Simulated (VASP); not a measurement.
# SnO in VASP: single point with PBE+D3(BJ)

Aim: the single point of SnO with PBE+D3(BJ).

Program: VASP 6.6.1. These are calculated values, not measurements. Logs are shortened: lines on timing, memory, paths and dates and some standing lists are left out, and cuts for length are marked.

## (1) The cell of the first run

The cell holds a slab with vacuum, 8 atoms: a = 3.820 Å, b = 3.820 Å, c = 22.226 Å, α = 90.00°, β = 90.00°, γ = 90.00°.

## (2) Single point, PBE+D3(BJ) (layers slid over each other)

The input, INCAR:

```
PREC = Accurate ; ENCUT = 520
EDIFF = 1E-6 ; ISMEAR = 0
SIGMA = 0.05 ; LREAL = F
LASPH = T ; NELM = 120
ALGO = Normal ; ISIF = 2
LWAVE = F ; LCHARG = F
LDIPOL = T ; IDIPOL = 3
DIPOL = 0.5 0.5 0.395 ; GGA = PE
IVDW = 12 ; NBANDS = 50
GGA_COMPAT = F ; NELMDL = -8
```

The input, KPOINTS:

```
Automatic mesh
0
Gamma
  7 7 1
```

The input, POSCAR:

```
SnO
1.0
    3.8201528543      0.0002954551      0.0000000000
   -0.0003145191      3.8201528528      0.0000000000
    0.0000000000      0.0000000000     22.2260743460
Sn O
4 4
Direct
    0.9999452911      0.9999452911      0.2024649036
    0.4999452911      0.4999452911      0.3087831466
    0.7499452911      0.7499452911      0.4820031197
    1.2499452911      1.2499452911      0.5883213627
    0.9999461074      0.4999461074      0.2556240251
    0.4999461074      0.9999461074      0.2556240251
    0.7499444748      1.2499444748      0.5351622412
    1.2499444748      0.7499444748      0.5351622412
```

Potentials or basis: VASP PAW PBE potentials, release 64 (Sn_d, O).

Started as:

```bash
cat potpaw_PBE.64/Sn_d/POTCAR potpaw_PBE.64/O/POTCAR > POTCAR
mpirun -np 1 vasp_std > vasp.out
```

OUTCAR:

```text
PREC = Accurate
   ENCUT = 520
   EDIFF = 1E-6
   ISMEAR = 0
   LREAL = F
   LASPH = T
   NELM = 120
   ISIF = 2
   GGA = PE
   IVDW = 12
   NELMDL = -8
 IVDW          = 12

 ion  position               nearest neighbor table
   1  1.000  1.000  0.202-   6 2.25   5 2.25   6 2.25   5 2.25   2 3.59   2 3.59   2 3.59   2 3.59

   2  0.500  0.500  0.309-   5 2.25   6 2.25   5 2.25   6 2.25   1 3.59   1 3.59   1 3.59   1 3.59

   3  0.750  0.750  0.482-   8 2.25   7 2.25   8 2.25   7 2.25   4 3.59   4 3.59   4 3.59   4 3.59

   4  0.250  0.250  0.588-   7 2.25   8 2.25   7 2.25   8 2.25   3 3.59   3 3.59   3 3.59   3 3.59

   5  1.000  0.500  0.256-   2 2.25   1 2.25   2 2.25   1 2.25
   6  0.500  1.000  0.256-   1 2.25   2 2.25   1 2.25   2 2.25
   7  0.750  0.250  0.535-   4 2.25   3 2.25   4 2.25   3 2.25
   8  0.250  0.750  0.535-   3 2.25   4 2.25   3 2.25   4 2.25

  LATTYP: Found a simple tetragonal cell.
 ALAT       =     3.8201528657
 C/A-ratio  =     5.8181112451

  Lattice vectors:

 A1 = (   3.8201528543,   0.0002954551,   0.0000000000)
 A2 = (  -0.0003145191,   3.8201528528,   0.0000000000)
 A3 = (   0.0000000000,   0.0000000000,  22.2260743460)

Analysis of symmetry for initial positions (statically):
=====================================================================
 Subroutine PRICEL returns:
 Original cell was already a primitive cell.

 Routine SETGRP: Setting up the symmetry group for a
 simple tetragonal supercell.

 Subroutine GETGRP returns: Found  4 space group operations
 (whereof  2 operations were pure point group operations)
 out of a pool of 16 trial point group operations.

The static configuration has the point symmetry C_1h.
 The point group associated with its full space group is C_2h.

Analysis of symmetry for dynamics (positions and initial velocities):
=====================================================================
 Subroutine PRICEL returns:
 Original cell was already a primitive cell.

 Routine SETGRP: Setting up the symmetry group for a
 simple tetragonal supercell.

 Subroutine GETGRP returns: Found  4 space group operations
 (whereof  2 operations were pure point group operations)
 out of a pool of 16 trial point group operations.

The dynamic configuration has the point symmetry C_1h.
 The point group associated with its full space group is C_2h.

 Subroutine INISYM returns: Found  4 space group operations
 (whereof  2 operations are pure point group operations),
 and found     1 'primitive' translations

----------------------------------------------------------------------------------------

                                     Primitive cell

  volume of cell :     324.3577

  direct lattice vectors                    reciprocal lattice vectors
     3.820152854  0.000295455  0.000000000     0.261769629  0.000021552  0.000000000
    -0.000314519  3.820152853  0.000000000    -0.000020246  0.261769629  0.000000000
     0.000000000  0.000000000 22.226074346     0.000000000  0.000000000  0.044992201

  length of vectors
     3.820152866  3.820152866 22.226074346     0.261769629  0.261769629  0.044992201

  position of ions in fractional coordinates (direct lattice)
     0.999945291  0.999945291  0.202464904
     0.499945291  0.499945291  0.308783147
     0.749945291  0.749945291  0.482003120
     0.249945291  0.249945291  0.588321363
     0.999946107  0.499946107  0.255624025
     0.499946107  0.999946107  0.255624025
     0.749944475  0.249944475  0.535162241
     0.249944475  0.749944475  0.535162241

  ion indices of the primitive-cell ions
   primitive index   ion index
                 1           1
                 2           2
                 3           3
                 4           4
                 5           5
                 6           6
                 7           7
                 8           8

----------------------------------------------------------------------------------------

 KPOINTS: Automatic mesh

Automatic generation of k-mesh.
 Grid dimensions read from file:
 generate k-points for:    7    7    1

 Generating k-lattice:

  Cartesian coordinates                     Fractional coordinates (reciprocal lattice)
     0.037395661  0.000003079  0.000000000     0.142857143  0.000000000  0.000000000
    -0.000002892  0.037395661  0.000000000    -0.000000000  0.142857143  0.000000000
     0.000000000  0.000000000  0.044992201     0.000000000  0.000000000  1.000000000

  Length of vectors
     0.037395661  0.037395661  0.044992201

  Shift w.r.t. Gamma in fractional coordinates (k-lattice)
     0.000000000  0.000000000  0.000000000

 Subroutine IBZKPT returns following result:
 ===========================================

 Found     16 irreducible k-points:

 Following reciprocal coordinates:
            Coordinates               Weight
  0.000000  0.000000  0.000000      1.000000
  0.142857  0.000000  0.000000      4.000000
  0.285714  0.000000  0.000000      4.000000
  0.428571 -0.000000  0.000000      4.000000
  0.142857  0.142857  0.000000      2.000000
 -0.142857  0.142857  0.000000      2.000000
[... 8 lines left out ...]
  0.428571  0.428571  0.000000      2.000000
 -0.428571  0.428571  0.000000      2.000000
   k-points           NKPTS =     16   k-points in BZ     NKDIM =     16   number of bands    NBANDS=     50
   number of dos      NEDOS =    301   number of ions     NIONS =      8
   total plane-waves  NPLWV = 131712
   dimension x,y,z NGX =    28 NGY =   28 NGZ =  168
   dimension x,y,z NGXF=    56 NGYF=   56 NGZF=  336
   ions per type =               4   4
   NGX,Y,Z   is equivalent  to a cutoff of  12.19, 12.19, 12.57 a.u.
   NGXF,Y,Z  is equivalent  to a cutoff of  24.37, 24.37, 25.13 a.u.
 SYSTEM =  unknown system
   PREC   = accura    normal or accurate (medium, high low for compatibility)
   ISTART =      0    job   : 0-new  1-cont  2-samecut
   ICHARG =      2    charge: 1-file 2-atom 10-const
   ISPIN  =      1    spin polarized calculation?
   LNONCOLLINEAR =      F non collinear calculations
   LSORBIT =      F    spin-orbit coupling
   LASPH  =      T    aspherical Exc in radial PAW
   ENCUT  =  520.0 eV  38.22 Ry    6.18 a.u.   7.10  7.10 41.33*2*pi/ulx,y,z
   NELM   =    120;   NELMIN=  2; NELMDL= -8     # of ELM steps
   EDIFF  = 0.1E-05   stopping-criterion for ELM
   LREAL  =      F    real-space projection
   EDIFFG = 0.1E-04   stopping-criterion for IOM
   NSW    =      0    number of steps for IOM
   IBRION =     -1    ionic relax: 0-MD 1-quasi-New 2-CG
   NFREE  =      0    steps in history (QN), initial steepest desc. (CG)
   ISIF   =      2    stress and relaxation
   ISYM   =      2    0-nonsym 1-usesym 2-fastsym
   POTIM  = 0.5000    time-step for ionic-motion
   TEBEG  =    0.0;   TEEND  =   0.0 temperature during run
   PSTRESS=    0.0 pullay stress
   NELECT =      80.0000    total number of electrons
   NUPDOWN=      -1.0000    fix difference up-down
   EMIN   =  10.00;   EMAX   =-10.00  energy-range for DOS
   EFERMI =   0.00;   METHOD = LEGACY
   ISMEAR =     0;   SIGMA  =   0.05  broadening in eV -4-tet -1-fermi 0-gaus
   EFERMI_NEDOS =   21; number of points for ismear=-14 and -15
   IALGO  =     38    algorithm
   IMIX   =      4    mixing-type and parameters
     AMIX     =   0.40;   BMIX     =  1.00
     AMIX_MAG =   1.60;   BMIX_MAG =  1.00
  volume/ion in A,a.u.               =      40.54       273.61
  Fermi-wavevector in a.u.,A,eV,Ry     =   1.026668  1.940121 14.341186  1.054047
  Thomas-Fermi vector in A             =   2.160573
   LORBIT       =      0    0 simple, 1 ext, 2 COOP (PROOUT), +10 PAW based schemes
   GGA     = PE    functional components
   LHFCALC =     F    Hartree Fock is set to
   AEXX    =    0.0000 exact exchange contribution
   IVDW    =    12    specifies the selected vdW correction
   LEPSILON=     F    determine dielectric tensor
   LRPA    =     F    only Hartree local field effects (RPA)
 non-spin polarized calculation
 Gauss-broadening in eV      SIGMA  =   0.05
  energy-cutoff  :      520.00
  volume of cell :      324.36
 maximum number of plane-waves:      8769
   NGX = 15   NGY = 15   NGZ = 83

 dipolmoment           0.000000      0.000000      0.000228 electrons x Angstroem

 number of electron      79.9999970 magnetization

 dipolmoment           0.000000      0.000000     -0.000003 electrons x Angstroem

 Free energy of the ion-electron system (eV)
  ---------------------------------------------------
  ext. energy  EPLUGINS =         0.00000000
  ---------------------------------------------------
  free energy    TOTEN  =       -45.14744394 eV

  energy without entropy =      -45.14744394  energy(sigma->0) =      -45.14744394

 E-fermi :   0.1154     XC(G=0):  -5.2785

 val. band max:       -0.1008790085   @ k =  -0.1429   0.1429   0.0000
 cond. band min:       2.2471457187   @ k =  -0.4286   0.4286   0.0000
 fundamental gap:      2.3480247272
 Fermi energy:         0.1154408017

 k-point     1 :       0.0000    0.0000    0.0000
  band No.  band energies     occupation
      1     -21.0533      2.00000
      2     -21.0532      2.00000
      3     -20.6929      2.00000
      4     -20.6928      2.00000
      5     -20.6559      2.00000
      6     -20.6558      2.00000
[... 42 lines left out ...]
     49       5.1270      0.00000
     50       5.1868      0.00000

 k-point     2 :       0.1429    0.0000    0.0000
  band No.  band energies     occupation
      1     -21.0444      2.00000
      2     -21.0442      2.00000
      3     -20.6936      2.00000
      4     -20.6935      2.00000
      5     -20.6574      2.00000
      6     -20.6573      2.00000
[... 734 lines left out ...]
 k-point    16 :      -0.4286    0.4286    0.0000
  band No.  band energies     occupation
      1     -20.9945      2.00000
      2     -20.9940      2.00000
      3     -20.9811      2.00000
      4     -20.9799      2.00000
      5     -20.6595      2.00000
      6     -20.6594      2.00000
[... 42 lines left out ...]
     49       5.8361      0.00000
     50       6.5016      0.00000

------------------------ aborting loop because EDIFF is reached ----------------------------------------

 vacuum level on the upper side and lower side of the slab       (xc-potential included)        -0.129        -0.127

 Edisp (eV)   -1.26962

 E8    (eV) :    -0.5617

  FORCE on cell =-STRESS in cart. coord.  units (eV):
  Direction    XX          YY          ZZ          XY          YZ          ZX
  --------------------------------------------------------------------------------------
  -------------------------------------------------------------------------------------
  Total       0.28196     0.28198     0.11970     0.06254     0.40549     0.40542
  in kB       1.39278     1.39287     0.59124     0.30892     2.00292     2.00260
  external pressure =        1.13 kB  Pullay stress =        0.00 kB

 VOLUME and BASIS-vectors are now :
 -----------------------------------------------------------------------------
  energy-cutoff  :      520.00
  volume of cell :      324.36
      direct lattice vectors                 reciprocal lattice vectors
     3.820152854  0.000295455  0.000000000     0.261769629  0.000021552  0.000000000
    -0.000314519  3.820152853  0.000000000    -0.000020246  0.261769629  0.000000000
     0.000000000  0.000000000 22.226074346     0.000000000  0.000000000  0.044992201

 POSITION                                       TOTAL-FORCE (eV/Angst)
 -----------------------------------------------------------------------------------
      3.81963      3.82024      4.50000        -0.007795     -0.007796     -0.075804
      1.90971      1.91002      6.86304        -0.045838     -0.045845      0.070722
      2.86467      2.86513     10.71304         0.045838      0.045845     -0.070722
      0.95475      0.95490     13.07607         0.007795      0.007796      0.075804
      3.81979      1.91017      5.68152        -0.041786      0.015765      0.008140
      1.90956      3.82009      5.68152         0.015772     -0.041783      0.008140
      2.86482      0.95505     11.89456        -0.015772      0.041783     -0.008140
      0.95459      2.86498     11.89456         0.041786     -0.015765     -0.008140
 -----------------------------------------------------------------------------------
    total drift:                               -0.000003     -0.000003     -0.000229

  FREE ENERGIE OF THE ION-ELECTRON SYSTEM (eV)
  ---------------------------------------------------
  free  energy   TOTEN  =       -46.4170618417 eV

  energy  without entropy=      -46.4170618417  energy(sigma->0) =      -46.41706184

 vacuum level on the upper side and lower side of the slab         4.816         4.819
```

Wall time 11 min (1 thread of Oxide Virtual Turin-like, shared host); peak memory 0.42 GiB.

Results:

```yaml
Free_energy: -46.4171 eV
Largest_force: 0.096 eV/Å
Band_gap_on_the_k_mesh: 2.35 eV (least direct gap 2.49 eV)
Dispersion_energy_per_atom: -0.159 eV
```

Forces in eV/Å, atoms in the order of the input:
```
Sn  -0.008 -0.008 -0.076
Sn  -0.046 -0.046  0.071
Sn   0.046  0.046 -0.071
Sn   0.008  0.008  0.076
O   -0.042  0.016  0.008
O    0.016 -0.042  0.008
O   -0.016  0.042 -0.008
O    0.042 -0.016 -0.008
```

Caveat: the cell differs from its parent crystal (layers slid over each other); spin-orbit coupling is left out, which moves the levels of the heavy elements.
